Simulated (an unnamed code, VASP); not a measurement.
Two plane-wave programs on Bi

```
CELL_PARAMETERS angstrom
2.30295 1.32961 4.23380
-2.30295 1.32961 4.23380
0.00000 -2.65922 4.23380
ATOMIC_POSITIONS crystal
Bi 0.23078 0.23078 0.23078
Bi 0.76922 0.76922 0.76922
```

Alike in both runs: functional RPBE; k mesh 9 × 9 × 9; occupations fermi-dirac, width 0.1 eV; no spin polarisation.

The unnamed code relaxed the structure, and its values are those at the end. VASP's run is a single point on that final structure, the one shown.

|  | VASP | unnamed code |
| --- | --- | --- |
| version | VASP 6.6.1 | unnamed code |
| potentials or method | VASP PAW PBE potentials, release 64 (Bi_d) | plane waves (420 eV) with PAW, scalar-relativistic |
| plane-wave cutoff (eV) | 500 | 420 |
| valence electrons in the cell | 30 | 30 |

```tsv
	VASP	unnamed code	unnamed code less VASP
pressure (GPa)	0.0	0.0	+0.04
rms of the force components (eV/Å)	0.005	0.000	-0.0051
```

VASP's potentials were made for PBE, not for RPBE.

Spin-orbit coupling is off throughout.
